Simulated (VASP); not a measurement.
# CF4 in VASP: notebook

The runs below take CF4 through single point, with LDA.

Program: VASP 6.6.1. These are calculated values, not measurements. Logs are shortened: lines on timing, memory, paths and dates and some standing lists are left out, and cuts for length are marked.

## (1) The cell of the first run

The cell holds a disordered packing, 40 atoms: a = 8.996 Å, b = 8.996 Å, c = 8.996 Å, α = 90.00°, β = 90.00°, γ = 90.00°.

## (2) Single point, LDA

Input file INCAR:

```
SYSTEM = CF4
ALGO     = Normal         ! electronic algorithm
EDIFF    = 1E-7           ! SCF threshold, eV
ENCUT    = 520            ! plane-wave cutoff, eV
GGA      = CA             ! functional
ISIF     = 2              ! what is computed and relaxed
ISMEAR   = -1             ! smearing method
LASPH    = .TRUE.         ! aspherical terms in the spheres
LCHARG   = .FALSE.        ! write CHGCAR
LREAL    = Auto         
LWAVE    = .FALSE.        ! write WAVECAR
NBANDS   = 154            ! bands
NELM     = 100            ! most SCF steps
PREC     = Accurate       ! precision mode
SIGMA    = 0.02           ! smearing width, eV
```

Input file KPOINTS:

```
k-points
0
G
  1 1 1
  0 0 0
```

Input file POSCAR:

```
CF4
1.0
    8.9958830000      0.0000000000      0.0000000000
    0.0000000000      8.9958830000      0.0000000000
    0.0000000000      0.0000000000      8.9958830000
C F
8 32
Direct
    0.8985443675      0.4448590539      0.8191191459
    0.3330412368      0.2867756284      0.1674321465
    0.8054351085      0.8890733683      0.4729607977
    0.8058241753      0.4400235085      0.2395540271
    0.6311665014      0.9181978023      0.9957221542
    0.2296050315      0.1600065274      0.7004537520
    0.2031484847      0.7633714222      0.0567037166
    0.2152206737      0.6435832925      0.5597782897
    1.0066493751      0.4818537547      0.9116837113
    0.7911396802      0.3624991566      0.8918413012
    0.8336924791      0.5532530825      0.7601143768
    0.9606839040      0.3647112796      0.7151715957
    0.3702582615      0.4144117926      0.2263035213
    0.4255168726      0.2715909044      0.0521905409
    0.3500156683      0.1791486172      0.2666330809
    0.1921323343      0.3001484123      0.1277028614
    0.8685084055      0.8425632036      0.6014195605
    0.7009206322      0.9869514755      0.5089995057
    0.9055253386      0.9491452924      0.3891891435
    0.7389824879      0.7681069218      0.4025508113
    0.9034577262      0.5137572376      0.3263381705
    0.7062008254      0.3726704760      0.3150885800
    0.7424396249      0.5409141048      0.1423651241
    0.8871391502      0.3466141123      0.1658647628
    0.6596239635      0.8958097832      1.1393434085
    0.5668370742      0.7940632398      0.9476112573
    0.5262963069      1.0200443914      0.9808153352
    0.7462302478      0.9423310641      0.9187869607
    0.1776590469      0.2160099237      0.8311468702
    0.1248237666      0.0663192263      0.6481520491
    0.2679003273      0.2674667956      0.6119243658
    0.3599868962      0.0803478658      0.7300672986
    0.2367527457      0.8204753219      0.1898979789
    0.0566036708      0.7541227470      0.0533132768
    0.2422552628      0.8558470580     -0.0597495543
    0.2607748456      0.6300326494      0.0244445153
    0.2718132283      0.7603811655      0.6121022250
    0.1599175979      0.5599894974      0.6595016854
    0.0950101285      0.6849577746      0.4708264881
    0.3049172605      0.5733733976      0.4783299205
```

Potentials or basis: VASP PAW LDA potentials, release 64 (C, F).

Launch:

```bash
cat potpaw_LDA.64/C/POTCAR potpaw_LDA.64/F/POTCAR > POTCAR
mpirun -np 1 vasp_gam > vasp.out
```

OUTCAR:

```text
SYSTEM = CF4
   EDIFF = 1E-7
   ENCUT = 520
   GGA = CA
   ISIF = 2
   ISMEAR = -1
   LASPH = .TRUE.
   LREAL = Auto
   NELM = 100
   PREC = Accurate

 ion  position               nearest neighbor table
   1  0.899  0.445  0.819-  11 1.25  12 1.31   9 1.32  10 1.38
   2  0.333  0.287  0.167-  13 1.31  16 1.32  15 1.33  14 1.34
   3  0.805  0.889  0.473-  19 1.29  18 1.33  17 1.35  20 1.39
   4  0.806  0.440  0.240-  22 1.28  24 1.30  21 1.35  23 1.38
   5  0.631  0.918  0.996-  28 1.26  27 1.32  26 1.33  25 1.33
   6  0.230  0.160  0.700-  31 1.30  30 1.35  29 1.36  32 1.40
   7  0.203  0.763  0.057-  34 1.32  33 1.34  36 1.34  35 1.38
   8  0.215  0.644  0.560-  37 1.26  40 1.26  38 1.27  39 1.40
   9  0.007  0.482  0.912-   1 1.32
  10  0.791  0.362  0.892-   1 1.38
  11  0.834  0.553  0.760-   1 1.25
  12  0.961  0.365  0.715-   1 1.31
  13  0.370  0.414  0.226-   2 1.31
  14  0.426  0.272  0.052-   2 1.34
[... 24 lines left out ...]
  39  0.095  0.685  0.471-   8 1.40
  40  0.305  0.573  0.478-   8 1.26

  LATTYP: Found a simple cubic cell.
 ALAT       =     8.9958830000

  Lattice vectors:

 A1 = (   8.9958830000,   0.0000000000,   0.0000000000)
 A2 = (   0.0000000000,   8.9958830000,   0.0000000000)
 A3 = (   0.0000000000,   0.0000000000,   8.9958830000)

Analysis of symmetry for initial positions (statically):
=====================================================================
 Subroutine PRICEL returns:
 Original cell was already a primitive cell.

 Routine SETGRP: Setting up the symmetry group for a
 simple cubic supercell.

 Subroutine GETGRP returns: Found  1 space group operations
 (whereof  1 operations were pure point group operations)
 out of a pool of 48 trial point group operations.

The static configuration has the point symmetry C_1 .

Analysis of symmetry for dynamics (positions and initial velocities):
=====================================================================
 Subroutine PRICEL returns:
 Original cell was already a primitive cell.

 Routine SETGRP: Setting up the symmetry group for a
 simple cubic supercell.

 Subroutine GETGRP returns: Found  1 space group operations
 (whereof  1 operations were pure point group operations)
 out of a pool of 48 trial point group operations.

The dynamic configuration has the point symmetry C_1 .

 Subroutine INISYM returns: Found  1 space group operations
 (whereof  1 operations are pure point group operations),
 and found     1 'primitive' translations

----------------------------------------------------------------------------------------

                                     Primitive cell

  volume of cell :     728.0000

  direct lattice vectors                    reciprocal lattice vectors
     8.995883000  0.000000000  0.000000000     0.111161962  0.000000000  0.000000000
     0.000000000  8.995883000  0.000000000     0.000000000  0.111161962  0.000000000
     0.000000000  0.000000000  8.995883000     0.000000000  0.000000000  0.111161962

  length of vectors
     8.995883000  8.995883000  8.995883000     0.111161962  0.111161962  0.111161962

  position of ions in fractional coordinates (direct lattice)
     0.898544368  0.444859054  0.819119146
     0.333041237  0.286775628  0.167432146
     0.805435108  0.889073368  0.472960798
     0.805824175  0.440023508  0.239554027
     0.631166501  0.918197802  0.995722154
     0.229605032  0.160006527  0.700453752
[... 32 lines left out ...]
     0.095010129  0.684957775  0.470826488
     0.304917260  0.573373398  0.478329921

  ion indices of the primitive-cell ions
   primitive index   ion index
                 1           1
                 2           2
                 3           3
                 4           4
                 5           5
                 6           6
[... 32 lines left out ...]
                39          39
                40          40

----------------------------------------------------------------------------------------

 KPOINTS: k-points

Automatic generation of k-mesh.
 Grid dimensions read from file:
 generate k-points for:    1    1    1

 Generating k-lattice:

  Cartesian coordinates                     Fractional coordinates (reciprocal lattice)
     0.111161962  0.000000000  0.000000000     1.000000000  0.000000000  0.000000000
     0.000000000  0.111161962  0.000000000     0.000000000  1.000000000  0.000000000
     0.000000000  0.000000000  0.111161962     0.000000000  0.000000000  1.000000000

  Length of vectors
     0.111161962  0.111161962  0.111161962

  Shift w.r.t. Gamma in fractional coordinates (k-lattice)
     0.000000000  0.000000000  0.000000000

 Subroutine IBZKPT returns following result:
 ===========================================

 Found      1 irreducible k-points:

 Following reciprocal coordinates:
            Coordinates               Weight
  0.000000  0.000000  0.000000      1.000000
   k-points           NKPTS =      1   k-points in BZ     NKDIM =      1   number of bands    NBANDS=    154
   number of dos      NEDOS =    301   number of ions     NIONS =     40
   total plane-waves  NPLWV = 343000
   dimension x,y,z NGX =    70 NGY =   70 NGZ =   70
   dimension x,y,z NGXF=   140 NGYF=  140 NGZF=  140
   ions per type =               8  32
   NGX,Y,Z   is equivalent  to a cutoff of  12.94, 12.94, 12.94 a.u.
   NGXF,Y,Z  is equivalent  to a cutoff of  25.87, 25.87, 25.87 a.u.
 SYSTEM =  CF4
   PREC   = accura    normal or accurate (medium, high low for compatibility)
   ISTART =      0    job   : 0-new  1-cont  2-samecut
   ICHARG =      2    charge: 1-file 2-atom 10-const
   ISPIN  =      1    spin polarized calculation?
   LNONCOLLINEAR =      F non collinear calculations
   LSORBIT =      F    spin-orbit coupling
   LASPH  =      T    aspherical Exc in radial PAW
   ENCUT  =  520.0 eV  38.22 Ry    6.18 a.u.  16.73 16.73 16.73*2*pi/ulx,y,z
   NELM   =    100;   NELMIN=  2; NELMDL= -5     # of ELM steps
   EDIFF  = 0.1E-06   stopping-criterion for ELM
   LREAL  =      T    real-space projection
   EDIFFG = 0.1E-05   stopping-criterion for IOM
   NSW    =      0    number of steps for IOM
   IBRION =     -1    ionic relax: 0-MD 1-quasi-New 2-CG
   NFREE  =      0    steps in history (QN), initial steepest desc. (CG)
   ISIF   =      2    stress and relaxation
   ISYM   =      2    0-nonsym 1-usesym 2-fastsym
   POTIM  = 0.5000    time-step for ionic-motion
   TEBEG  =    0.0;   TEEND  =   0.0 temperature during run
   PSTRESS=    0.0 pullay stress
   NELECT =     256.0000    total number of electrons
   NUPDOWN=      -1.0000    fix difference up-down
   EMIN   =  10.00;   EMAX   =-10.00  energy-range for DOS
   EFERMI =   0.00;   METHOD = LEGACY
   ISMEAR =    -1;   SIGMA  =   0.02  broadening in eV -4-tet -1-fermi 0-gaus
   EFERMI_NEDOS =   21; number of points for ismear=-14 and -15
   IALGO  =     38    algorithm
   IMIX   =      4    mixing-type and parameters
     AMIX     =   0.40;   BMIX     =  1.00
     AMIX_MAG =   1.60;   BMIX_MAG =  1.00
  volume/ion in A,a.u.               =      18.20       122.82
  Fermi-wavevector in a.u.,A,eV,Ry     =   1.155521  2.183617 18.166878  1.335228
  Thomas-Fermi vector in A             =   2.292148
   LORBIT       =      0    0 simple, 1 ext, 2 COOP (PROOUT), +10 PAW based schemes
   GGA     = CA    functional components
   LHFCALC =     F    Hartree Fock is set to
   AEXX    =    0.0000 exact exchange contribution
   IVDW    =     0    specifies the selected vdW correction
   LEPSILON=     F    determine dielectric tensor
   LRPA    =     F    only Hartree local field effects (RPA)
 non-spin polarized calculation
  energy-cutoff  :      520.00
  volume of cell :      728.00
 maximum number of plane-waves:      9775
 NGX is ok and might be reduce to    70
   NGX = 33   NGY = 33   NGZ = 33

 number of electron     255.9999974 magnetization

 Free energy of the ion-electron system (eV)
  ---------------------------------------------------
  ext. energy  EPLUGINS =         0.00000000
  ---------------------------------------------------
  free energy    TOTEN  =      -225.64654744 eV

  energy without entropy =     -225.64654744  energy(sigma->0) =     -225.64654744

 E-fermi :  -5.7295     XC(G=0):  -6.9699

 val. band max:       -6.2366958200   @ k =   0.0000   0.0000   0.0000
 cond. band min:       2.1682116223   @ k =   0.0000   0.0000   0.0000
 fundamental gap:      8.4049074423
 Fermi energy:        -5.7294745960

 k-point     1 :       0.0000    0.0000    0.0000
  band No.  band energies     occupation
      1     -31.9237      2.00000
      2     -31.4609      2.00000
      3     -31.3504      2.00000
      4     -31.1909      2.00000
      5     -31.0750      2.00000
      6     -30.8504      2.00000
[... 132 lines left out ...]
    139       5.1923      0.00000
    140       5.2358      0.00000
 [bands above 140 left out]

------------------------ aborting loop because EDIFF is reached ----------------------------------------

  FORCE on cell =-STRESS in cart. coord.  units (eV):
  Direction    XX          YY          ZZ          XY          YZ          ZX
  --------------------------------------------------------------------------------------
  -------------------------------------------------------------------------------------
  Total       -0.3341624      7.0947538      1.1867944     -0.2077364      2.1841184     -3.9082683
  in kB       -0.7354221     15.6140842      2.6118887     -0.4571847      4.8067923     -8.6012893
  external PRESSURE =       5.8301836 kB  Pullay stress =       0.0000000 kB

 VOLUME and BASIS-vectors are now :
 -----------------------------------------------------------------------------
  energy-cutoff  :      520.00
  volume of cell :      728.00
      direct lattice vectors                 reciprocal lattice vectors
     8.995883000  0.000000000  0.000000000     0.111161962  0.000000000  0.000000000
     0.000000000  8.995883000  0.000000000     0.000000000  0.111161962  0.000000000
     0.000000000  0.000000000  8.995883000     0.000000000  0.000000000  0.111161962

 POSITION                                       TOTAL-FORCE (eV/Angst)
 -----------------------------------------------------------------------------------
      8.08320      4.00190      7.36870         0.040546     -2.806481      1.705357
      2.99600      2.57980      1.50620         0.422655      0.813201     -0.235898
      7.24560      7.99800      4.25470        -1.132363     -1.783400      1.052390
      7.24910      3.95840      2.15500         1.495857      2.654304     -1.133533
      5.67790      8.26000      8.95740        -2.957229     -1.669623      1.155838
      2.06550      1.43940      6.30120         0.889390     -1.635708      2.209540
[... 32 lines left out ...]
      0.85470      6.16180      4.23550         0.585215      0.042403      0.169886
      2.74300      5.15800      4.30300         2.495379     -1.793296     -1.918816
 -----------------------------------------------------------------------------------
    total drift:                                0.002921     -0.017761      0.010317

  FREE ENERGIE OF THE ION-ELECTRON SYSTEM (eV)
  ---------------------------------------------------
  free  energy   TOTEN  =      -225.6465474366 eV

  energy  without entropy=     -225.6465474366  energy(sigma->0) =     -225.64654744
```

It took 3.8 min on 1 thread of Intel Xeon 8259CL, shared host; peak memory 0.49 GiB.

Results:

```yaml
Free_energy: -225.6465 eV
Pressure: 0.6 GPa
Largest_force: 4.478 eV/Å
Band_gap_on_the_k_mesh: 8.40 eV
```

Forces on the atoms (eV/Å):
```
C    0.041 -2.806  1.705
C    0.423  0.813 -0.236
C   -1.132 -1.783  1.052
C    1.496  2.654 -1.134
C   -2.957 -1.670  1.156
C    0.889 -1.636  2.210
C   -0.609  0.727 -1.560
C   -3.741  0.867 -2.304
F   -0.239  0.441  0.636
F    1.151  0.410 -0.445
F   -1.310  3.140 -1.034
F    0.129 -1.234 -1.037
F    0.414  1.173  1.220
F   -0.646 -0.842 -0.107
F   -0.046 -0.250 -0.360
F   -0.180 -0.771 -0.472
F   -0.345 -0.003 -0.812
F   -0.024 -0.106 -0.349
F    0.490  0.213 -0.739
F    1.003  1.681  0.910
F   -0.853  0.182  0.229
F   -1.394 -0.544  0.990
F    0.425 -1.027  1.094
F    0.339 -1.260 -1.080
F    0.551  0.567  0.183
F   -0.099 -1.207 -0.446
F    0.341  1.142  0.101
F    2.232  1.030 -1.019
F    0.628 -0.462 -1.071
F    1.059  0.979 -0.081
F   -0.538  0.247 -0.675
F   -1.949  0.747 -0.338
F    0.821 -0.611 -1.038
F   -0.479 -0.288 -0.006
F    0.123 -0.571  1.620
F    0.126  0.768  0.970
F    1.508  2.766  1.500
F   -0.727 -1.724  2.515
F    0.585  0.042  0.170
F    2.495 -1.793 -1.919
```

Caveat: the k points lie up to 0.70 Å⁻¹ apart.

## (3) Single point, LDA

Input file INCAR:

```
ALGO = Normal ; EDIFF = 1E-6
ENCUT = 520 ; ISIF = 2
ISMEAR = -1 ; LASPH = T
LCHARG = F ; LREAL = Auto
LWAVE = F ; NBANDS = 154
NELM = 60 ; PREC = Accurate
SIGMA = 0.02
```

Input file KPOINTS:

```
k-points
0
Gamma
  1 1 1
```

Input file POSCAR:

```
CF4
1.0
    8.9958830000      0.0000000000      0.0000000000
    0.0000000000      8.9958830000      0.0000000000
    0.0000000000      0.0000000000      8.9958830000
C F
8 32
Direct
    0.8687974266      0.4395677445      0.8051238550
    0.3046615880      0.3181233015      0.1888197079
    0.8110710199      0.8951316952      0.4811756667
    0.7882939340      0.4466932262      0.2520708640
    0.6556665977      0.9038579092      1.0015803896
    0.2340737424      0.1330831003      0.7135708635
    0.1983796366      0.7709193194      0.0126502312
    0.2573288248      0.6465624331      0.5519858362
    0.9509905809      0.4777296459      0.9214770801
    0.7586470389      0.3571411500      0.8669299056
    0.8050015768      0.5617680888      0.7466304308
    0.9317484454      0.3545510763      0.7040776320
    0.3355201485      0.4346099210      0.2608526589
    0.3490930240      0.3310847862      0.0464990485
    0.3701137509      0.2065166921      0.2583515148
    0.1581167741      0.2764931469      0.1725011319
    0.8924971568      0.8840599639      0.6015084901
    0.7235865562      1.0069495123      0.4771516037
    0.8988333886      0.8956096917      0.3666121491
    0.7298005099      0.7741430163      0.4752618503
    0.8594153570      0.5594448038      0.3222362941
    0.6716516878      0.4057300434      0.3313626911
    0.7304341330      0.5010291930      0.1270581220
    0.8791688376      0.3398999298      0.2241136306
    0.7207963910      0.8758339787      1.1342744231
    0.5959170434      0.7785894948      0.9418753001
    0.5509742623      1.0028365198      1.0277923801
    0.7591250353      0.9532805173      0.9166637672
    0.2327175665      0.1325161743      0.8606492548
    0.1270692382      0.0603720613      0.6643594631
    0.2293382428      0.2626645989      0.6612802768
    0.3581971886      0.0594827656      0.6806780391
    0.2477244313      0.8457869005      0.1240900977
    0.0552030301      0.7620485949     -0.0034126722
    0.2623755778      0.8305799442     -0.1039253178
    0.2526155576      0.6373471064      0.0400850033
    0.2716464854      0.7829248113      0.6154037352
    0.1809716734      0.5581442089      0.6448505389
    0.1689217167      0.6618916676      0.4260837986
    0.3848315946      0.5937827337      0.5096108965
```

Potentials or basis: VASP PAW LDA potentials, release 64 (C, F).

Launch:

```bash
cat potpaw_LDA.64/C/POTCAR potpaw_LDA.64/F/POTCAR > POTCAR
mpirun -np 1 vasp_gam > vasp.out
```

It took 4 min on 1 thread of Intel Xeon 8259CL, shared host; peak memory 0.48 GiB.

It converged, with:

- Free energy: -225.4668 eV
- Pressure: 1.8 GPa
- Largest force: 5.029 eV/Å
- Band gap on the k mesh: 8.44 eV

Forces in eV/Å, atoms in the order of the input:
```
C   -2.555 -0.197  1.438
C   -1.208 -2.995 -2.541
C    0.362 -2.056 -0.151
C   -1.016  2.418 -0.050
C   -0.460 -1.303  1.638
C    2.764 -1.748  2.386
C    1.620 -0.857 -0.031
C   -2.404  1.499 -0.925
F    1.108  0.155 -0.911
F   -0.096 -0.004 -0.538
F    0.904 -0.666 -0.104
F    0.722  0.690  0.026
F   -0.511  2.459  1.102
F    0.618  0.086  0.556
F    0.463 -0.676 -0.123
F    0.748  1.148  0.999
F    0.525  0.742  1.249
F   -1.025  2.282  0.462
F    1.235  0.365 -1.427
F   -1.106 -1.336 -0.045
F   -0.134 -0.806 -0.193
F    0.079 -0.656  0.836
F    0.321  0.149 -0.547
F    0.669 -1.068 -0.008
F   -0.429 -0.605 -0.279
F    0.379  0.918  0.634
F   -0.414  0.185 -0.482
F    0.874  0.772 -1.550
F   -0.513  0.676  1.276
F   -3.991 -2.610 -1.598
F    0.574  3.545 -1.145
F    1.166  0.153 -0.914
F   -0.591  2.287  2.414
F   -0.994  0.441  0.088
F   -0.073  0.020 -1.544
F    0.033 -1.896 -0.814
F    0.115 -1.403 -0.645
F    0.920  0.228 -0.275
F    0.944 -0.038  1.275
F    0.378 -0.299  0.460
```

Stress tensor (GPa, compression positive):
```
 1.46  0.05 -0.86
 0.05  2.48  0.19
-0.86  0.19  1.37
```

Levels at points of the mesh, in eV from the valence-band top:
```tsv
k point	band 126	band 127	band 128	band 129	band 130	band 131
(0.00, 0.00, 0.00)	-0.06	-0.02	0.00	8.44	10.29	10.33
```

Caveat: the k points lie up to 0.70 Å⁻¹ apart; the atoms stand as in a frame of molecular dynamics.

(Part 1 of 2 ends here.)
